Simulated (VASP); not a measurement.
# Ga (Cmce) in VASP: settings compared, part 2 of 2

VASP 6.6.1. Earlier steps stand in the parts before.

**4. Single point, PBE**

Input file INCAR:

```
SYSTEM = Ga
PREC = Accurate
ENCUT = 520
EDIFF = 1E-6
ISMEAR = 0
SIGMA = 0.1
LREAL = .FALSE.
LASPH = .TRUE.
NELM = 100
ALGO = Normal
ISIF = 2
LWAVE = .FALSE.
LCHARG = .TRUE.
GGA = PE
LELF = .TRUE.
LVHAR = .TRUE.
NBANDS = 34
```

Input file KPOINTS:

```
regular mesh
0
G
  8 8 7
  0 0 0
```

Input file POSCAR:

```
Ga
1.0
    2.3107968683     -3.8729233244      0.0000000000
    2.3107968683      3.8729233244      0.0000000000
    0.0000000000      0.0000000000      4.5463111460
Ga
4
Direct
    0.8442122196      0.1557877804      0.0839449706
    0.6557877804      0.3442122196      0.5839449706
    0.1557877804      0.8442122196      0.9160550294
    0.3442122196      0.6557877804      0.4160550294
```

Potentials or basis: VASP PAW PBE potentials, release 64 (Ga_d).

Command:

```console
cat potpaw_PBE.64/Ga_d/POTCAR > POTCAR
mpirun -np 1 vasp_std > vasp.out
```

OUTCAR:

```text
SYSTEM = Ga
   PREC = Accurate
   ENCUT = 520
   EDIFF = 1E-6
   ISMEAR = 0
   LREAL = .FALSE.
   LASPH = .TRUE.
   NELM = 100
   ISIF = 2
   GGA = PE

 ion  position               nearest neighbor table
   1  0.844  0.156  0.084-   3 2.53   2 2.70   2 2.70   4 2.76   4 2.76   3 2.84   3 2.84
   2  0.656  0.344  0.584-   4 2.53   1 2.70   1 2.70   3 2.76   3 2.76   4 2.84   4 2.84
   3  0.156  0.844  0.916-   1 2.53   4 2.70   4 2.70   2 2.76   2 2.76   1 2.84   1 2.84
   4  0.344  0.656  0.416-   2 2.53   3 2.70   3 2.70   1 2.76   1 2.76   2 2.84   2 2.84

  LATTYP: Found a base centered orthorhombic cell.
[... 1093 lines left out ...]
  -------------------------------------------------------------------------------------
  Total        0.0675706      0.0809798      0.0624224      0.0000000      0.0000000      0.0000000
  in kB        1.3303878      1.5944009      1.2290259      0.0000000      0.0000000      0.0000000
  external PRESSURE =       1.3846049 kB  Pullay stress =       0.0000000 kB

 VOLUME and BASIS-vectors are now :
 -----------------------------------------------------------------------------
  energy-cutoff  :      520.00
  volume of cell :       81.37
      direct lattice vectors                 reciprocal lattice vectors
     2.310796868 -3.872923324  0.000000000     0.216375575 -0.129101446  0.000000000
     2.310796868  3.872923324  0.000000000     0.216375575  0.129101446  0.000000000
     0.000000000  0.000000000  4.546311146     0.000000000  0.000000000  0.219958548

 POSITION                                       TOTAL-FORCE (eV/Angst)
 -----------------------------------------------------------------------------------
      2.31080     -2.66622      0.38164         0.000000      0.004708     -0.003921
      2.31080     -1.20671      2.65480         0.000000     -0.004708     -0.003921
      2.31080      2.66622      4.16467         0.000000     -0.004708      0.003921
      2.31080      1.20671      1.89152         0.000000      0.004708      0.003921
 -----------------------------------------------------------------------------------
    total drift:                                0.000000      0.000000     -0.000000

  FREE ENERGIE OF THE ION-ELECTRON SYSTEM (eV)
  ---------------------------------------------------
  free  energy   TOTEN  =       -11.6247232911 eV

  energy  without entropy=      -11.6198879301  energy(sigma->0) =      -11.62230561
```

stdout:

```text
POSCAR found type information on POSCAR Ga
 POSCAR found :  1 types and       4 ions
 scaLAPACK will be used
 LDA part: xc-table for (Slater+PW92), standard interpolation
 POSCAR, INCAR and KPOINTS ok, starting setup
 FFT: planning ... GRIDC
 FFT: planning ... GRID_SOFT
 FFT: planning ... GRID
 WAVECAR not read
 entering main loop
```

Wall time 4.1 min (1 thread of AMD EPYC 7R13 (Zen 3), shared host); peak memory 0.27 GiB.

Results:

| Quantity | Value |
| --- | --- |
| Free energy | -11.6247 eV |
| Pressure | 0.1 GPa |
| Largest force | 0.006 eV/Å |
| Band gap on the k mesh | zero (bands 26 and 27 overlap by 0.88 eV) |

Forces on the atoms (eV/Å):
```
Ga   0.000  0.005 -0.004
Ga   0.000 -0.005 -0.004
Ga   0.000 -0.005  0.004
Ga   0.000  0.005  0.004
```

**5. Single point, PBE**

Input file INCAR:

```
SYSTEM = Ga
ALGO = Normal ; EDIFF = 1E-6
ENCUT = 520 ; GGA = PE
ISIF = 2 ; ISMEAR = 0
LASPH = .True. ; LCHARG = .True.
LELF = .True. ; LREAL = .False.
LVHAR = .True. ; LWAVE = .False.
NBANDS = 34 ; NELM = 60
PREC = Accurate ; SIGMA = 0.2
```

Input file KPOINTS:

```
k-points
0
Gamma
  8 8 7
  0 0 0
```

POSCAR is that of step 4.

Command:

```console
cat potpaw_PBE.64/Ga_d/POTCAR > POTCAR
mpirun -np 1 vasp_std > vasp.out
```

Run time: 3.3 min. Hardware: 1 thread of AMD EPYC 7R13 (Zen 3), shared host; peak memory 0.28 GiB.

It converged, with:

```yaml
Free_energy: -11.6322 eV
Pressure: 0.1 GPa
Largest_force: 0.005 eV/Å
Band_gap_on_the_k_mesh: zero (bands 26 and 27 overlap by 0.88 eV)
```

Forces in eV/Å, atoms in the order of the input:
```
Ga   0.000  0.003 -0.003
Ga   0.000 -0.003 -0.003
Ga   0.000 -0.003  0.003
Ga   0.000  0.003  0.003
```

Levels at points of the mesh, in eV from the Fermi level:
```csv
k point,band 24,band 25,band 26,band 27,band 28,band 29
"(0.00, 0.00, 0.00)",-2.05,-1.71,-0.67,0.85,0.90,1.01
"(0.50, 0.00, 0.00)",-3.43,-1.22,-1.22,0.81,0.81,3.98
"(0.50, 0.50, 0.00)",-3.21,-1.63,-1.37,1.12,1.34,3.08
```

**6. Overview**

| level | cell | k mesh | smearing | grid for exact exchange (PRECFOCK) | share of exact exchange | screening parameter | gap on the mesh (eV) | pressure (GPa) | largest force (eV/Å) |
| --- | --- | --- | --- | --- | --- | --- | --- | --- | --- |
| HSE06 | a = 4.510, b = 4.510, c = 4.546 Å, angles 90.0, 90.0, 118.4°, 4 atoms | 4 × 4 × 4 | fermi-dirac 0.1 eV | Normal | 0.25 | 0.2079 1/Å | none | -1.8 | 0.12 |
| PBE | a = 4.684, b = 4.684, c = 4.721 Å, angles 90.0, 90.0, 118.4°, 4 atoms | 11 × 11 × 9 | fermi-dirac 0.1 eV | - | - | - | none | -4.0 | 0.08 |
| PBE | a = 4.510, b = 4.510, c = 4.546 Å, angles 90.0, 90.0, 118.4°, 4 atoms | 8 × 8 × 7 | gaussian 0.1 eV | - | - | - | none | 0.1 | 0.01 |
| PBE | a = 4.510, b = 4.510, c = 4.546 Å, angles 90.0, 90.0, 118.4°, 4 atoms | 8 × 8 × 7 | gaussian 0.2 eV | - | - | - | none | 0.1 | - |

Alike in all rows: task single point; potentials or basis VASP PAW PBE potentials, release 64 (Ga_d); no spin polarisation; cutoff (eV) 520.

Caveats: some runs use coarse meshes; the PAW data sets were made with another functional, which shifts forces and pressure a little (at least some runs); the cell stands under tension (at least some runs).

Absolute energies hang on the potentials; compare differences alone.
